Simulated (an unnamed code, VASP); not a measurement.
# FeB4 in VASP and in the unnamed code

File INCAR:

```
ALGO = Normal
EDIFF = 1E-6
ENCUT = 690
GGA = CA
GGA_COMPAT = False
ISIF = 2
ISMEAR = 0
LASPH = True
LCHARG = True
LELF = True
LREAL = False
LVHAR = True
LWAVE = False
NBANDS = 39
NELM = 120
PREC = Accurate
SIGMA = 0.1
```

The input KPOINTS:

```
k-points
0
Gamma
  4 4 6
```

Contents of POSCAR:

```
FeB4
1.0
    4.5786000000      0.0000000000      0.0000000000
    0.0000000000      5.2981000000      0.0000000000
    0.0000000000      0.0000000000      2.9991000000
Fe B
2 8
Direct
    0.0000000000      0.0000000000      0.0000000000
    0.5000000000      0.5000000000      0.5000000000
    0.2487000000      0.3123000000      0.0000000000
    0.7513000000      0.6877000000      0.0000000000
    0.7487000000      0.1877000000      0.5000000000
    0.2513000000      0.8123000000      0.5000000000
    0.3411000000      0.1263000000      0.5000000000
    0.6589000000      0.8737000000      0.5000000000
    0.8411000000      0.3737000000      0.0000000000
    0.1589000000      0.6263000000      0.0000000000
```

Input for the unnamed code:

```yaml
crystal:
  lattice:
    - [4.5786, 0.0, 0.0]
    - [0.0, 5.2981, 0.0]
    - [0.0, 0.0, 2.9991]
  atoms:
    - { symbol: Fe, position: [0.0, 0.0, 0.0] }
    - { symbol: Fe, position: [0.5, 0.5, 0.5] }
    - { symbol: B, position: [0.2487, 0.3123, 0.0] }
    - { symbol: B, position: [0.7513, 0.6877, 0.0] }
    - { symbol: B, position: [0.7487, 0.1877, 0.5] }
    - { symbol: B, position: [0.2513, 0.8123, 0.5] }
    - { symbol: B, position: [0.3411, 0.1263, 0.5] }
    - { symbol: B, position: [0.6589, 0.8737, 0.5] }
    - { symbol: B, position: [0.8411, 0.3737, 0.0] }
    - { symbol: B, position: [0.1589, 0.6263, 0.0] }
basis:
  ecutwfc: 420
kpoints:
  mp_grid: { grid: [4, 4, 6] }
hamiltonian:
  xc: lda
scf:
  occupations: { method: gaussian, width: 0.1 }
output:
  forces: true
  stress: true
  eigenvalues: true
```

Alike in both runs: task single point; functional LDA; k mesh 4 × 4 × 6; occupations gaussian, width 0.1 eV; no spin polarisation.

|  | VASP | unnamed code |
| --- | --- | --- |
| version | VASP 6.6.1 | unnamed code |
| potentials or method | VASP PAW LDA potentials, release 64 (Fe_sv, B) | scalar-relativistic, plane waves, PAW |
| plane-wave cutoff (eV) | 690 | 420 |
| valence electrons in the cell | 56 | 56 |

```tsv
	VASP	unnamed code	unnamed code less VASP
gap on the k mesh at the Fermi level (eV)	none	none	-
pressure (GPa)	-16.1	-16.0	+0.11
traceless stress, the component that is largest in VASP (GPa)	3.26	3.25	-0.004
rms of the force components (eV/Å)	0.032	0.031	-0.0016
```

LDA's correlation is that of Perdew and Zunger in VASP and of Perdew and Wang (1992) in the unnamed code. Atom by atom the forces differ by 0.003 eV/Å (rms over components). A gap of «none» marks a metal or a gap that the smearing closes.

Time and hardware:

- unnamed code: 5 s of wall time on 2 threads of an AMD EPYC 7R43 (Zen 3), started by `dft run input.yaml --threads 2 --pin off --max-ram 5120MiB --backend cpu --events-out ev --progress --plain --runs-dir out`.

Each time is that of a single run on a host shared with other jobs, which can slow it. A run may also have computed things that aren't shown. The unnamed code was a development build. These times show the scale of the cost.
